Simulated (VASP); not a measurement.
# Si2Ni in VASP: further runs

Runs on Si2Ni. Level: PBE+D3(BJ). Tasks: relaxation of the atoms, single point.

Program: VASP 6.6.1. These are calculated values, not measurements. Logs are shortened: lines on timing, memory, paths and dates and some standing lists are left out, and cuts for length are marked.

## Step 1: The cell of the first run

The cell holds a slab with vacuum, 6 atoms: a = 3.805 Å, b = 3.805 Å, c = 18.660 Å, α = 90.00°, β = 90.00°, γ = 120.00°.

## Step 2: Relaxation of the atoms, PBE+D3(BJ)

INCAR

```
SYSTEM = Si2Ni
PREC     = Accurate       ! precision mode
ENCUT    = 520            ! plane-wave cutoff, eV
EDIFF    = 1E-6           ! SCF threshold, eV
ISMEAR   = 0              ! smearing method
SIGMA    = 0.1            ! smearing width, eV
LREAL    = .FALSE.        ! projectors in reciprocal space
LASPH    = .TRUE.         ! aspherical terms in the spheres
NELM     = 80             ! most SCF steps
ALGO     = Normal         ! electronic algorithm
ISIF     = 2              ! what is computed and relaxed
LWAVE    = .FALSE.        ! write WAVECAR
LCHARG   = .FALSE.        ! write CHGCAR
LDIPOL   = .TRUE.       
IDIPOL   = 3            
DIPOL    = 0.5 0.5 0.500
GGA      = PE             ! functional
IVDW     = 12             ! dispersion correction
IBRION   = 2              ! ionic algorithm
NSW      = 70             ! ionic steps
EDIFFG   = -0.03          ! ionic threshold
```

KPOINTS

```
Automatic mesh
0
G
  9 9 1
  0 0 0
```

POSCAR

```
Si2Ni
1.0
    3.8050033500      0.0000000000      0.0000000000
   -1.9025016750      3.2952295626      0.0000000000
    0.0000000000      0.0000000000     18.6601583385
Si Ni
4 2
Selective dynamics
Direct
    0.0000000000      0.0000000000      0.3751307933  F F F
    0.3333333333      0.6666666667      0.4583769311  F F F
    0.6666666667      0.3333333333      0.5416230689  T T T
    0.0000000000      0.0000000000      0.6248692067  T T T
    0.6666666667      0.3333333333      0.4167538622  F F F
    0.3333333333      0.6666666667      0.5832461378  T T T
```

Potentials or basis: VASP PAW PBE potentials, release 64 (Si, Ni).

Started as:

```
$ cat potpaw_PBE.64/Si/POTCAR potpaw_PBE.64/Ni/POTCAR > POTCAR
$ mpirun -np 1 vasp_std > vasp.out
```

OUTCAR:

```text
SYSTEM = Si2Ni
   PREC = Accurate
   ENCUT = 520
   EDIFF = 1E-6
   ISMEAR = 0
   LREAL = .FALSE.
   LASPH = .TRUE.
   NELM = 80
   ISIF = 2
   GGA = PE
   IVDW = 12
   IBRION = 2
   NSW = 70
   EDIFFG = -0.03
 IVDW          = 12

 ion  position               nearest neighbor table
   1  0.000  0.000  0.375-   5 2.33   5 2.33   5 2.33   2 2.69   2 2.69   2 2.69
   2  0.333  0.667  0.458-   6 2.33   5 2.33   5 2.33   5 2.33   1 2.69   3 2.69   3 2.69   1 2.69
                             1 2.69   3 2.69
   3  0.667  0.333  0.542-   5 2.33   6 2.33   6 2.33   6 2.33   4 2.69   2 2.69   2 2.69   4 2.69
                             4 2.69   2 2.69
   4  0.000  0.000  0.625-   6 2.33   6 2.33   6 2.33   3 2.69   3 2.69   3 2.69
   5  0.667  0.333  0.417-   3 2.33   1 2.33   2 2.33   2 2.33   1 2.33   1 2.33   2 2.33
   6  0.333  0.667  0.583-   2 2.33   4 2.33   3 2.33   3 2.33   4 2.33   4 2.33   3 2.33

  LATTYP: Found a hexagonal cell.
 ALAT       =     3.8050033500
 C/A-ratio  =     4.9041108830

  Lattice vectors:

 A1 = (   3.8050033500,   0.0000000000,   0.0000000000)
 A2 = (  -1.9025016750,   3.2952295626,   0.0000000000)
 A3 = (   0.0000000000,   0.0000000000,  18.6601583385)

Analysis of symmetry for initial positions (statically):
=====================================================================
 Subroutine PRICEL returns:
 Original cell was already a primitive cell.

 Routine SETGRP: Setting up the symmetry group for a
 hexagonal supercell.

 Subroutine GETGRP returns: Found 12 space group operations
 (whereof 12 operations were pure point group operations)
 out of a pool of 24 trial point group operations.

The static configuration has the point symmetry D_3d.

Analysis of symmetry for dynamics (positions and initial velocities):
=====================================================================
 Subroutine PRICEL returns:
 Original cell was already a primitive cell.

 Routine SETGRP: Setting up the symmetry group for a
 hexagonal supercell.

 Subroutine GETGRP returns: Found 12 space group operations
 (whereof 12 operations were pure point group operations)
 out of a pool of 24 trial point group operations.

The dynamic configuration has the point symmetry D_3d.

Analysis of constrained symmetry for selective dynamics:
=====================================================================
 Subroutine PRICEL returns:
 Original cell was already a primitive cell.

 Routine SETGRP: Setting up the symmetry group for a
 hexagonal supercell.

 Subroutine GETGRP returns: Found  6 space group operations
 (whereof  6 operations were pure point group operations)
 out of a pool of 24 trial point group operations.

The constrained configuration has the point symmetry C_3v.

 Subroutine INISYM returns: Found  6 space group operations
 (whereof  6 operations are pure point group operations),
 and found     1 'primitive' translations

----------------------------------------------------------------------------------------

                                     Primitive cell

  volume of cell :     233.9678

  direct lattice vectors                    reciprocal lattice vectors
     3.805003350  0.000000000  0.000000000     0.262811858  0.151734497  0.000000000
    -1.902501675  3.295229563  0.000000000     0.000000000  0.303468994  0.000000000
     0.000000000  0.000000000 18.660158339     0.000000000  0.000000000  0.053590113

  length of vectors
     3.805003350  3.805003350 18.660158339     0.303468994  0.303468994  0.053590113

  position of ions in fractional coordinates (direct lattice)
     0.000000000  0.000000000  0.375130793
     0.333333333  0.666666667  0.458376931
     0.666666667  0.333333333  0.541623069
     0.000000000  0.000000000  0.624869207
     0.666666667  0.333333333  0.416753862
     0.333333333  0.666666667  0.583246138

  ion indices of the primitive-cell ions
   primitive index   ion index
                 1           1
                 2           2
                 3           3
                 4           4
                 5           5
                 6           6

----------------------------------------------------------------------------------------

 KPOINTS: Automatic mesh

Automatic generation of k-mesh.
 Grid dimensions read from file:
 generate k-points for:    9    9    1

 Generating k-lattice:

  Cartesian coordinates                     Fractional coordinates (reciprocal lattice)
     0.029201318  0.016859389  0.000000000     0.111111111  0.000000000  0.000000000
     0.000000000  0.033718777  0.000000000     0.000000000  0.111111111  0.000000000
     0.000000000  0.000000000  0.053590113     0.000000000  0.000000000  1.000000000

  Length of vectors
     0.033718777  0.033718777  0.053590113

  Shift w.r.t. Gamma in fractional coordinates (k-lattice)
     0.000000000  0.000000000  0.000000000

 Subroutine IBZKPT returns following result:
 ===========================================

 Found     12 irreducible k-points:

 Following reciprocal coordinates:
            Coordinates               Weight
  0.000000  0.000000  0.000000      1.000000
  0.111111 -0.000000  0.000000      6.000000
  0.222222 -0.000000  0.000000      6.000000
  0.333333 -0.000000  0.000000      6.000000
  0.444444 -0.000000  0.000000      6.000000
  0.111111  0.111111  0.000000      6.000000
  0.222222  0.111111  0.000000     12.000000
  0.333333  0.111111  0.000000     12.000000
  0.444444  0.111111  0.000000      6.000000
  0.222222  0.222222  0.000000      6.000000
  0.333333  0.222222  0.000000     12.000000
  0.333333  0.333333  0.000000      2.000000
   k-points           NKPTS =     12   k-points in BZ     NKDIM =     12   number of bands    NBANDS=     22
   number of dos      NEDOS =    301   number of ions     NIONS =      6
   total plane-waves  NPLWV = 109760
   dimension x,y,z NGX =    28 NGY =   28 NGZ =  140
   dimension x,y,z NGXF=    56 NGYF=   56 NGZF=  280
   ions per type =               4   2
   NGX,Y,Z   is equivalent  to a cutoff of  12.23, 12.23, 12.47 a.u.
   NGXF,Y,Z  is equivalent  to a cutoff of  24.47, 24.47, 24.95 a.u.
 SYSTEM =  Si2Ni
   PREC   = accura    normal or accurate (medium, high low for compatibility)
   ISTART =      0    job   : 0-new  1-cont  2-samecut
   ICHARG =      2    charge: 1-file 2-atom 10-const
   ISPIN  =      1    spin polarized calculation?
   LNONCOLLINEAR =      F non collinear calculations
   LSORBIT =      F    spin-orbit coupling
   LASPH  =      T    aspherical Exc in radial PAW
   ENCUT  =  520.0 eV  38.22 Ry    6.18 a.u.   7.07  7.07 34.70*2*pi/ulx,y,z
   NELM   =     80;   NELMIN=  2; NELMDL= -5     # of ELM steps
   EDIFF  = 0.1E-05   stopping-criterion for ELM
   LREAL  =      F    real-space projection
   EDIFFG = -.3E-01   stopping-criterion for IOM
   NSW    =     70    number of steps for IOM
   IBRION =      2    ionic relax: 0-MD 1-quasi-New 2-CG
   NFREE  =      1    steps in history (QN), initial steepest desc. (CG)
   ISIF   =      2    stress and relaxation
   ISYM   =      2    0-nonsym 1-usesym 2-fastsym
   POTIM  = 0.5000    time-step for ionic-motion
   TEBEG  =    0.0;   TEEND  =   0.0 temperature during run
   PSTRESS=    0.0 pullay stress
   NELECT =      36.0000    total number of electrons
   NUPDOWN=      -1.0000    fix difference up-down
   EMIN   =  10.00;   EMAX   =-10.00  energy-range for DOS
   EFERMI =   0.00;   METHOD = LEGACY
   ISMEAR =     0;   SIGMA  =   0.10  broadening in eV -4-tet -1-fermi 0-gaus
   EFERMI_NEDOS =   21; number of points for ismear=-14 and -15
   IALGO  =     38    algorithm
   IMIX   =      4    mixing-type and parameters
     AMIX     =   0.40;   BMIX     =  1.00
     AMIX_MAG =   1.60;   BMIX_MAG =  1.00
  volume/ion in A,a.u.               =      38.99       263.15
  Fermi-wavevector in a.u.,A,eV,Ry     =   0.877251  1.657763 10.470616  0.769569
  Thomas-Fermi vector in A             =   1.997173
   LORBIT       =      0    0 simple, 1 ext, 2 COOP (PROOUT), +10 PAW based schemes
   GGA     = PE    functional components
   LHFCALC =     F    Hartree Fock is set to
   AEXX    =    0.0000 exact exchange contribution
   IVDW    =    12    specifies the selected vdW correction
   LEPSILON=     F    determine dielectric tensor
   LRPA    =     F    only Hartree local field effects (RPA)
 conjugate gradient relaxation of ions
 non-spin polarized calculation
 Gauss-broadening in eV      SIGMA  =   0.10
  energy-cutoff  :      520.00
  volume of cell :      233.97
 maximum number of plane-waves:      6351
   NGX = 15   NGY = 15   NGZ = 69

--------------------------------------- Ionic step        1  -------------------------------------------

 number of electron      36.0000012 magnetization

 Free energy of the ion-electron system (eV)
  ---------------------------------------------------
  ext. energy  EPLUGINS =         0.00000000
  ---------------------------------------------------
  free energy    TOTEN  =       -33.03646912 eV

  energy without entropy =      -33.01683091  energy(sigma->0) =      -33.02665002

------------------------ aborting loop because EDIFF is reached ----------------------------------------

 Edisp (eV)   -1.80056

 E8    (eV) :    -0.7928

  FORCE on cell =-STRESS in cart. coord.  units (eV):
  Direction    XX          YY          ZZ          XY          YZ          ZX
  --------------------------------------------------------------------------------------
  -------------------------------------------------------------------------------------
  Total      -2.56737    -2.56737    -1.87688     0.00000     0.00000     0.00000
  in kB     -17.58098   -17.58098   -12.85261     0.00000     0.00000     0.00000
  external pressure =      -16.00 kB  Pullay stress =        0.00 kB
[... 197 lines left out ...]
  FREE ENERGIE OF THE ION-ELECTRON SYSTEM (eV)
  ---------------------------------------------------
  free  energy   TOTEN  =       -34.8619850111 eV

  energy  without entropy=      -34.8430397318  energy(sigma->0) =      -34.85251237

 dipolmoment           0.000000      0.000000      0.000236 electrons x Angstroem

--------------------------------------- Ionic step        6  -------------------------------------------

 number of electron      36.0000003 magnetization

 dipolmoment           0.000000      0.000000     -0.000236 electrons x Angstroem

 Free energy of the ion-electron system (eV)
  ---------------------------------------------------
  ext. energy  EPLUGINS =         0.00000000
  ---------------------------------------------------
  free energy    TOTEN  =       -33.05314076 eV

  energy without entropy =      -33.03397435  energy(sigma->0) =      -33.04355756

 E-fermi :   0.4089     XC(G=0):  -4.8453

 val. band max:        0.3379646128   @ k =   0.3333   0.2222   0.0000
 cond. band min:       0.4410337977   @ k =   0.4444   0.1111   0.0000
 fundamental gap:      0.1030691849
 Fermi energy:         0.4088896851

 k-point     1 :       0.0000    0.0000    0.0000
  band No.  band energies     occupation
      1     -12.5686      2.00000
      2     -10.5835      2.00000
      3      -7.1897      2.00000
      4      -4.3187      2.00000
      5      -4.3187      2.00000
      6      -3.9827      2.00000
[... 289 lines left out ...]
     21       3.3705      0.00000
     22       3.4650      0.00000

------------------------ aborting loop because EDIFF is reached ----------------------------------------

 vacuum level on the upper side and lower side of the slab       (xc-potential included)        -0.006        -0.003

 Edisp (eV)   -1.81157

 E8    (eV) :    -0.7980

  FORCE on cell =-STRESS in cart. coord.  units (eV):
  Direction    XX          YY          ZZ          XY          YZ          ZX
  --------------------------------------------------------------------------------------
  -------------------------------------------------------------------------------------
  Total      -1.96498    -1.96498    -1.02292     0.00000     0.00000     0.00000
  in kB     -13.45593   -13.45593    -7.00481     0.00000     0.00000     0.00000
  external pressure =      -11.31 kB  Pullay stress =        0.00 kB
[... 21 lines left out ...]
  FREE ENERGIE OF THE ION-ELECTRON SYSTEM (eV)
  ---------------------------------------------------
  free  energy   TOTEN  =       -34.8647149796 eV

  energy  without entropy=      -34.8455485661  energy(sigma->0) =      -34.85513177

 reached required accuracy - stopping structural energy minimisation

 vacuum level on the upper side and lower side of the slab         4.934         4.936
```

Run time: 4.2 min. Hardware: 1 thread of Intel Xeon 8481C, shared host; peak memory 0.36 GiB.

What came out:

```
Free energy                : -34.8647 eV
Energy gained by relaxing  : 4.6 meV/atom
Ionic steps                : 6
Band gap on the k mesh     : zero (bands 18 and 19 overlap by 2.08 eV)
Dispersion energy per atom : -0.302 eV
```

The path:
```tsv
step	energy change (eV)	largest force on free atoms (eV/Å)	pressure (GPa)
1	0.0000	0.5186	-1.60
2	-0.0152	0.3525	-1.49
3	-0.0231	0.1182	-1.34
4	-0.0232	0.1356	-1.37
5	-0.0250	0.1069	-1.28
6	-0.0277	0.0296	-1.13
```

Final structure:
```cif
data_structure
_symmetry_space_group_name_H-M 'P 1'
_symmetry_Int_Tables_number 1
_cell_length_a 3.8050
_cell_length_b 3.8050
_cell_length_c 18.6602
_cell_angle_alpha 90.000
_cell_angle_beta 90.000
_cell_angle_gamma 120.000
_cell_volume 233.97
loop_
_atom_site_label
_atom_site_type_symbol
_atom_site_fract_x
_atom_site_fract_y
_atom_site_fract_z
_atom_site_occupancy
Si1 Si 0.00000 0.00000 0.37513 1
Si2 Si 0.33333 0.66667 0.45838 1
Si3 Si 0.66667 0.33333 0.54242 1
Si4 Si 0.00000 0.00000 0.61990 1
Ni1 Ni 0.66667 0.33333 0.41675 1
Ni2 Ni 0.33333 0.66667 0.58239 1
```

## Step 3: Single point, PBE+D3(BJ)

This run uses another cell than the first one.

INCAR

```
SYSTEM = Si2Ni
PREC = Accurate
ENCUT = 520
EDIFF = 1E-6
ISMEAR = 0
SIGMA = 0.1
LREAL = .FALSE.
LASPH = .TRUE.
NELM = 120
ALGO = Normal
ISIF = 2
LWAVE = .FALSE.
LCHARG = .FALSE.
LDIPOL = .TRUE.
IDIPOL = 3
DIPOL = 0.5 0.5 0.287
GGA = PE
IVDW = 12
NBANDS = 27
GGA_COMPAT = .FALSE.
NELMDL = -8
```

KPOINTS is that of step 2.

POSCAR

```
Si2Ni
1.0
    3.8050033461      0.0000000000      0.0000000000
   -1.9025016731      3.2952295592      0.0000000000
    0.0000000000      0.0000000000     21.9577178808
Si Ni
4 2
Direct
    0.0000000000      0.0000000000      0.1821682937
    0.3333333333      0.6666666667      0.2529127180
    0.6666666667      0.3333333333      0.3239192411
    0.0000000000      0.0000000000      0.3897362161
    0.6666666667      0.3333333333      0.2175405058
    0.3333333333      0.6666666667      0.3579573807
```

Potentials or basis: VASP PAW PBE potentials, release 64 (Si, Ni).

Started as:

```
$ cat potpaw_PBE.64/Si/POTCAR potpaw_PBE.64/Ni/POTCAR > POTCAR
$ mpirun -np 1 vasp_std > vasp.out
```

Wall time 4.3 min (1 thread of Intel Xeon 8481C, shared host); peak memory 0.4 GiB.

It converged, with:

```yaml
Free_energy: -34.8624 eV
Largest_force: 0.577 eV/Å
Band_gap_on_the_k_mesh: zero (bands 18 and 19 overlap by 2.08 eV)
Dispersion_energy_per_atom: -0.302 eV
```

Forces on the atoms (eV/Å):
```
Si   0.000  0.000  0.516
Si   0.000  0.000 -0.577
Si   0.000  0.000  0.024
Si   0.000  0.000  0.009
Ni   0.000  0.000  0.022
Ni   0.000  0.000  0.006
```

Levels at points of the mesh, in eV from the Fermi level:
```csv
k point,band 14,band 15,band 16,band 17,band 18,band 19,band 20,band 21,band 22,band 23
"(0.00, 0.00, 0.00)",-2.17,0.03,0.03,1.07,1.53,1.77,1.77,2.34,2.66,2.66
```

Spin polarisation is off, so any magnetic state and its effect on volume and gap are missing.

The gap in the log of VASP goes by the Fermi energy; the results here count the filled bands.